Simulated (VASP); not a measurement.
Set up this calculation in VASP 6.6.1, as the native input.

* Task: single point
* Functional: PBEsol
* Potentials or basis: VASP PAW PBE potentials, release 64 (Ni)
* Cutoff: 520 eV
* k mesh: 28 × 28 × 28
* Occupations: gaussian, width 0.1 eV
* Spin: collinear spin, ferromagnetic start
* Starting moments: [0.73] μB
* Dipole correction: no
* Further INCAR settings: ALGO = Normal; EDIFF = 1e-06; NBANDS = 15

The structure of Ni lies in POSCAR:

```
Ni
1.0
    0.0000000000      1.7313022896      1.7313022896
    1.7313022896      0.0000000000      1.7313022896
    1.7313022896      1.7313022896      0.0000000000
Ni
1
Direct
    0.0000000000      0.0000000000      0.0000000000
```

One way to write it, as run:

INCAR

```
SYSTEM = Ni
  PREC = Accurate
  ENCUT = 520
  EDIFF = 1E-6
  ISMEAR = 0
  SIGMA = 0.1
  LREAL = .False.
  LASPH = .True.
  NELM = 150
  ALGO = Normal
  ISIF = 2
  LWAVE = .False.
  LCHARG = .False.
  ISPIN = 2
  MAGMOM = 0.73
  LORBIT = 11
  LMAXMIX = 4
  GGA = PS
  NBANDS = 15
```

KPOINTS

```
regular mesh
0
Gamma
  28 28 28
  0 0 0
```

Potentials or basis: VASP PAW PBE potentials, release 64 (Ni).

Launch:

```sh
$ cat potpaw_PBE.64/Ni/POTCAR > POTCAR
$ mpirun -np 1 vasp_std > vasp.out
```

Results of the run:

| Property | Result |
| --- | --- |
| Pressure | -0.1 GPa |
| Net moment | 0.60 μB per cell |
| Site moments | Ni +0.61 μB |
| Valence electrons inside the program's atomic spheres | Ni 9.40 |

Caveat: the PAW data sets were made with another functional, which shifts forces and pressure a little.

It took 5.1 min on 1 thread of Oxide Virtual Turin-like Processor (shared host), peak memory 0.21 GiB.
